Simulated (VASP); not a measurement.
Input of a VASP 6.6.1 run:

The input INCAR:

```
SYSTEM = Ga3C
ALGO = Normal
EDIFF = 1E-7
EDIFFG = -0.01
ENCUT = 600
GGA = PE
GGA_COMPAT = .False.
IBRION = 2
ISIF = 3
ISMEAR = 0
LASPH = .True.
LCHARG = .False.
LREAL = .False.
LWAVE = .False.
NELM = 120
NELMIN = 4
NSW = 100
PREC = Accurate
SIGMA = 0.1
```

The input KPOINTS:

```
k-points
0
Gamma
  12 12 12
  0 0 0
```

The input POSCAR:

```
Ga3C
1.0
    4.2388494484      0.0000000000      0.0000000000
    0.0000000000      4.2388494484      0.0000000000
    0.0000000000      0.0000000000      4.2388494484
Ga C
3 1
Direct
    0.5000000000      0.0000000000      0.0000000000
    0.0000000000      0.5000000000      0.0000000000
    0.0000000000      0.0000000000      0.5000000000
    0.0000000000      0.0000000000      0.0000000000
```

Potentials or basis: VASP PAW PBE potentials, release 64 (Ga_d, C).

Run with:

```console
$ cat potpaw_PBE.64/Ga_d/POTCAR potpaw_PBE.64/C/POTCAR > POTCAR
$ mpirun -np 1 vasp_std > vasp.out
```

Task: What does it give for the space group after relaxing (to 0.1 Å)?

Result: Pm-3m (No. 221).

Task: Predict the band gap on the k mesh.

Result: Zero (an odd number of electrons rules out a gap without spin polarisation).

The path:
```
step  energy change (eV)  largest force (eV/Å)  pressure (GPa)  volume (Å³)
   1              0.0000                0.0000            4.31        76.16
   2             -0.0738                0.0000            0.04        81.94
```

Time and hardware: the PBE cell relaxation behind this (4 atoms in its input) needed 8.5 min of wall time on one MPI rank of virtual AMD Turin. The host was shared with other jobs.
